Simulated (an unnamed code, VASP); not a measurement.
# Mg2C: VASP beside the unnamed code

```
CELL_PARAMETERS angstrom
0.00000 2.88794 2.88794
2.88794 0.00000 2.88794
2.88794 2.88794 0.00000
ATOMIC_POSITIONS crystal
Mg 0.25000 0.25000 0.25000
Mg 0.75000 0.75000 0.75000
C 0.00000 0.00000 0.00000
```

Change from the starting cell: species swapped into the Si2Ir type (Fm-3m, No. 225).

Alike in both runs: task relaxation of cell and atoms; functional PBE; k mesh 6 × 6 × 6; occupations gaussian, width 0.1 eV; no spin polarisation.

```csv
,VASP,unnamed code
version,VASP 6.6.1,unnamed code
potentials or method,"VASP PAW PBE potentials, release 64 (Mg, C), cutoff 600 eV","scalar-relativistic, plane waves, PAW"
valence electrons in the cell,8,24
```

VASP gave:

* gap on the k mesh at the Fermi level, each at its own relaxed structure (eV): 0.73
* relaxed volume (Å³/atom): 13.53
* relaxed cell length with the largest relative difference (Å): 3.857

Problem. What did the unnamed code give for the same quantities?

Solution. gap on the k mesh at the Fermi level, each at its own relaxed structure (eV): 0.74; relaxed volume (Å³/atom): 13.57; relaxed cell length with the largest relative difference (Å): 3.862.

VASP's potentials hold 8 valence electrons a cell and the unnamed code's 24, so a difference there can come from the potentials and not from the codes.

Noted on VASP's run: the volume moved by over 15 %.

Cost of the runs:

|  | VASP | unnamed code |
| --- | --- | --- |
| wall time | not given | 3.5 s |
| run on | 1 core | 1 thread |
| processor | Intel Xeon 8259CL | Arm Neoverse V2 |
| launch command | `mpirun -np 1 vasp_std > vasp.out` | `dft run input.yaml --threads 1 --pin off --max-ram 2560MiB --backend cpu --events-out ev --progress --plain --runs-dir out` |

Each time is that of a single run on a shared host, so it is rough. The unnamed code's time covers its whole relaxation, of 5 steps. The unnamed code was a development build.
